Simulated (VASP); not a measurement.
# MnSn2 (I4/mcm) in VASP: single point with PBEsol

Aim: the single point of MnSn2 with PBEsol.

All numbers are computed with VASP 6.6.1; they aren't measurements. Logs are shortened: lines on timing, memory, paths and dates and some standing lists are left out, and cuts for length are marked.

## Step 1: The cell of the first run

It takes space group I4/mcm (No. 140, tetragonal). Conventional cell: a = 6.646 Å, b = 6.646 Å, c = 5.425 Å, α = 90.00°, β = 90.00°, γ = 90.00°. Mn (site symmetry 422) has 2 Mn at 2.71 Å and 8 Sn at 2.84 Å within 3.6 Å. Sn (site symmetry m2m) has 4 Mn at 2.84 Å and 11 Sn at 2.99 to 3.54 Å within 3.7 Å.

## Step 2: Single point, PBEsol, collinear spin, zero start

File INCAR:

```
SYSTEM = MnSn2
ALGO = Normal
EDIFF = 1E-6
ENCUT = 500
GGA = PS
GGA_COMPAT = .False.
ISIF = 2
ISMEAR = 0
ISPIN = 2
LASPH = .True.
LCHARG = .False.
LMAXMIX = 4
LORBIT = 11
LREAL = .False.
LWAVE = .False.
MAGMOM = 0 0 0 0 0 0
NBANDS = 54
NELM = 200
NUPDOWN = 0.0
PREC = Accurate
SIGMA = 0.1
```

File KPOINTS:

```
k-points
0
Gamma
  8 8 8
  0 0 0
```

File POSCAR:

```
MnSn2
1.0
   -3.3230000000      3.3230000000      2.7125000000
    3.3230000000     -3.3230000000      2.7125000000
    3.3230000000      3.3230000000     -2.7125000000
Mn Sn
2 4
Direct
    0.7500000000      0.7500000000      0.0000000000
    0.2500000000      0.2500000000      0.0000000000
    0.1590000000      0.6590000000      0.8180000000
    0.6590000000      0.8410000000      0.5000000000
    0.8410000000      0.3410000000      0.1820000000
    0.3410000000      0.1590000000      0.5000000000
```

Potentials or basis: VASP PAW PBE potentials, release 64 (Mn_pv, Sn_d).

Run with:

```console
> cat potpaw_PBE.64/Mn_pv/POTCAR potpaw_PBE.64/Sn_d/POTCAR > POTCAR
> mpirun -np 1 vasp_std > vasp.out
```

OUTCAR:

```text
SYSTEM = MnSn2
   EDIFF = 1E-6
   ENCUT = 500
   GGA = PS
   ISIF = 2
   ISMEAR = 0
   ISPIN = 2
   LASPH = .True.
   LORBIT = 11
   LREAL = .False.
   NELM = 200
   NUPDOWN = 0.0
   PREC = Accurate

 ion  position               nearest neighbor table
   1  0.750  0.750  0.000-   2 2.71   2 2.71   6 2.84   3 2.84   4 2.84   5 2.84   4 2.84   6 2.84
                             3 2.84   5 2.84
   2  0.250  0.250  0.000-   1 2.71   1 2.71   5 2.84   3 2.84   5 2.84   6 2.84   6 2.84   3 2.84
                             4 2.84   4 2.84
   3  0.159  0.659  0.818-   1 2.84   2 2.84   1 2.84   2 2.84   5 2.99   5 3.21   5 3.21   6 3.44
                             4 3.44   4 3.44   6 3.44   6 3.54   4 3.54   4 3.54   6 3.54
   4  0.659  0.841  0.500-   2 2.84   1 2.84   1 2.84   2 2.84   6 2.99   6 3.21   6 3.21   3 3.44
                             5 3.44   3 3.44   5 3.44   5 3.54   5 3.54   3 3.54   3 3.54
   5  0.841  0.341  0.182-   1 2.84   2 2.84   1 2.84   2 2.84   3 2.99   3 3.21   3 3.21   4 3.44
                             6 3.44   6 3.44   4 3.44   4 3.54   6 3.54   6 3.54   4 3.54
   6  0.341  0.159  0.500-   1 2.84   2 2.84   2 2.84   1 2.84   4 2.99   4 3.21   4 3.21   3 3.44
                             5 3.44   3 3.44   5 3.44   5 3.54   5 3.54   3 3.54   3 3.54

  LATTYP: Found a body centered tetragonal cell.
 ALAT       =     6.6460000000
 C/A-ratio  =     0.8162804695

  Lattice vectors:

 A1 = (  -3.3230000000,   3.3230000000,   2.7125000000)
 A2 = (   3.3230000000,  -3.3230000000,   2.7125000000)
 A3 = (   3.3230000000,   3.3230000000,  -2.7125000000)

Analysis of symmetry for initial positions (statically):
=====================================================================
 Subroutine PRICEL returns:
 Original cell was already a primitive cell.

 Routine SETGRP: Setting up the symmetry group for a
 body centered tetragonal supercell.

 Subroutine GETGRP returns: Found 16 space group operations
 (whereof  8 operations were pure point group operations)
 out of a pool of 16 trial point group operations.

The static configuration has the point symmetry C_4h.
 The point group associated with its full space group is D_4h.

Analysis of symmetry for dynamics (positions and initial velocities):
=====================================================================
 Subroutine PRICEL returns:
 Original cell was already a primitive cell.

 Routine SETGRP: Setting up the symmetry group for a
 body centered tetragonal supercell.

 Subroutine GETGRP returns: Found 16 space group operations
 (whereof  8 operations were pure point group operations)
 out of a pool of 16 trial point group operations.

The dynamic configuration has the point symmetry C_4h.
 The point group associated with its full space group is D_4h.

Analysis of structural, dynamic, and magnetic symmetry:
=====================================================================
 Subroutine PRICEL returns:
[... 164 lines left out ...]
  free energy    TOTEN  =       -35.66135858 eV

  energy without entropy =      -35.62241255  energy(sigma->0) =      -35.64188557

 E-fermi :   9.2060     XC(G=0): -11.6137

 val. band max:        9.2034376133   @ k =  -0.3750  -0.3750   0.2500
 cond. band min:       9.2085907052   @ k =  -0.3750   0.5000   0.1250
 fundamental gap:      0.0051530919
 Fermi energy:         9.2059911329

 spin component 1

 k-point     1 :       0.0000    0.0000    0.0000
  band No.  band energies     occupation
      1     -38.6286      1.00000
      2     -38.4629      1.00000
      3     -38.2348      1.00000
      4     -38.2348      1.00000
      5     -38.2175      1.00000
      6     -38.2175      1.00000
[... 1333 lines left out ...]
     52      13.7816      0.00000
     53      14.7883      0.00000

 [... further k-points ...]

 spin component 2

 k-point     1 :       0.0000    0.0000    0.0000
  band No.  band energies     occupation
      1     -38.6286      1.00000
      2     -38.4629      1.00000
      3     -38.2348      1.00000
      4     -38.2348      1.00000
      5     -38.2175      1.00000
      6     -38.2175      1.00000
[... 1333 lines left out ...]
     52      13.7816      0.00000
     53      14.7883      0.00000

 [... further k-points ...]

 [bands above 53 left out]

------------------------ aborting loop because EDIFF is reached ----------------------------------------

  FORCE on cell =-STRESS in cart. coord.  units (eV):
  Direction    XX          YY          ZZ          XY          YZ          ZX
  --------------------------------------------------------------------------------------
  -------------------------------------------------------------------------------------
  Total       -6.6883154     -6.6883154     -9.0869197      0.0000000      0.0000000      0.0000000
  in kB      -89.4410541    -89.4410541   -121.5169480      0.0000000      0.0000000      0.0000000
  external PRESSURE =    -100.1330187 kB  Pullay stress =       0.0000000 kB

 VOLUME and BASIS-vectors are now :
 -----------------------------------------------------------------------------
  energy-cutoff  :      500.00
  volume of cell :      119.81
      direct lattice vectors                 reciprocal lattice vectors
    -3.323000000  3.323000000  2.712500000     0.000000000  0.150466446  0.184331797
     3.323000000 -3.323000000  2.712500000     0.150466446  0.000000000  0.184331797
     3.323000000  3.323000000 -2.712500000     0.150466446  0.150466446  0.000000000

 POSITION                                       TOTAL-FORCE (eV/Angst)
 -----------------------------------------------------------------------------------
      0.00000      0.00000      4.06875         0.000000     -0.000000     -0.000000
      0.00000      0.00000      1.35625         0.000000     -0.000000     -0.000000
      4.37971      1.05671      0.00000         0.247726      0.247726     -0.000000
      2.26629      1.05671      2.71250        -0.247726      0.247726      0.000000
     -1.05671      2.26629      2.71250        -0.247726     -0.247726      0.000000
      1.05671      2.26629      0.00000         0.247726     -0.247726     -0.000000
 -----------------------------------------------------------------------------------
    total drift:                               -0.000000     -0.000000      0.000000

  FREE ENERGIE OF THE ION-ELECTRON SYSTEM (eV)
  ---------------------------------------------------
  free  energy   TOTEN  =       -35.6613585828 eV

  energy  without entropy=      -35.6224125472  energy(sigma->0) =      -35.64188557

 total charge

# of ion       s       p       d       tot
------------------------------------------
    1        0.273   6.215   5.163  11.650
    2        0.273   6.215   5.163  11.650
    3        1.172   1.083  10.014  12.269
    4        1.172   1.083  10.014  12.269
    5        1.172   1.083  10.014  12.269
    6        1.172   1.083  10.014  12.269
--------------------------------------------------
tot          5.233  16.763  50.380  72.375

 magnetization (x)

# of ion       s       p       d       tot
------------------------------------------
    1       -0.000   0.000  -0.000  -0.000
    2       -0.000   0.000  -0.000  -0.000
    3       -0.000  -0.000   0.000  -0.000
    4       -0.000  -0.000   0.000  -0.000
    5       -0.000  -0.000   0.000  -0.000
    6       -0.000  -0.000   0.000  -0.000
--------------------------------------------------
tot         -0.000  -0.000   0.000  -0.000
```

OSZICAR:

```text
N       E                     dE             d eps       ncg     rms          rms(c)
DAV:   1     0.973554110654E+03    0.97355E+03   -0.40076E+04 13616   0.244E+03
DAV:   2     0.113458693081E+03   -0.86010E+03   -0.83038E+03 12744   0.677E+02
DAV:   3    -0.304094307525E+02   -0.14387E+03   -0.13748E+03 13184   0.227E+02
DAV:   4    -0.391779445321E+02   -0.87685E+01   -0.86060E+01 14870   0.595E+01
DAV:   5    -0.394382223970E+02   -0.26028E+00   -0.26004E+00 14810   0.111E+01    0.202E+01
DAV:   6    -0.611536453042E+02   -0.21715E+02   -0.61023E+01 13280   0.514E+01    0.545E+01
DAV:   7    -0.356378869988E+02    0.25516E+02   -0.40079E+01 13284   0.464E+01    0.542E+00
DAV:   8    -0.357449435807E+02   -0.10706E+00   -0.29493E+00 13808   0.634E+00    0.319E+00
DAV:   9    -0.356677124303E+02    0.77231E-01   -0.31857E-01 15206   0.336E+00    0.143E+00
DAV:  10    -0.356626855812E+02    0.50268E-02   -0.31996E-02 13654   0.134E+00    0.542E-01
DAV:  11    -0.356614699635E+02    0.12156E-02   -0.88101E-03 13748   0.626E-01    0.266E-01
DAV:  12    -0.356613754721E+02    0.94491E-04   -0.89681E-04 16640   0.203E-01    0.734E-02
DAV:  13    -0.356613633589E+02    0.12113E-04   -0.10166E-04 15348   0.543E-02    0.342E-02
DAV:  14    -0.356613585893E+02    0.47695E-05   -0.15262E-05 11656   0.231E-02    0.113E-02
DAV:  15    -0.356613585828E+02    0.65593E-08   -0.16628E-06  7780   0.902E-03
   1 F= -.35661359E+02 E0= -.35641886E+02  d E =-.389460E-01  mag=    -0.0000
```

Wall time 7.1 min (1 thread of Oxide Virtual Turin-like, shared host); peak memory 0.58 GiB.

What came out:

| Item | Value |
| --- | --- |
| Free energy | -35.6614 eV |
| Pressure | -10.0 GPa |
| Largest force | 0.350 eV/Å |
| Net moment | 0.00 μB per cell |
| Valence electrons inside the program's atomic spheres | Mn 11.65; Sn 12.27 |

Forces in eV/Å, atoms in the order of the input:
```
Mn   0.000  0.000  0.000
Mn   0.000  0.000  0.000
Sn   0.248  0.248  0.000
Sn  -0.248  0.248  0.000
Sn  -0.248 -0.248  0.000
Sn   0.248 -0.248  0.000
```

Stress tensor (GPa, compression positive):
```
 -8.94   0.00   0.00
  0.00  -8.94   0.00
  0.00   0.00 -12.15
```

Caveat: the cell stands under tension; the PAW data sets were made with another functional, which shifts forces and pressure a little; spin-orbit coupling is left out, which moves the levels of the heavy elements; the total moment is fixed, so each spin has its own Fermi level.
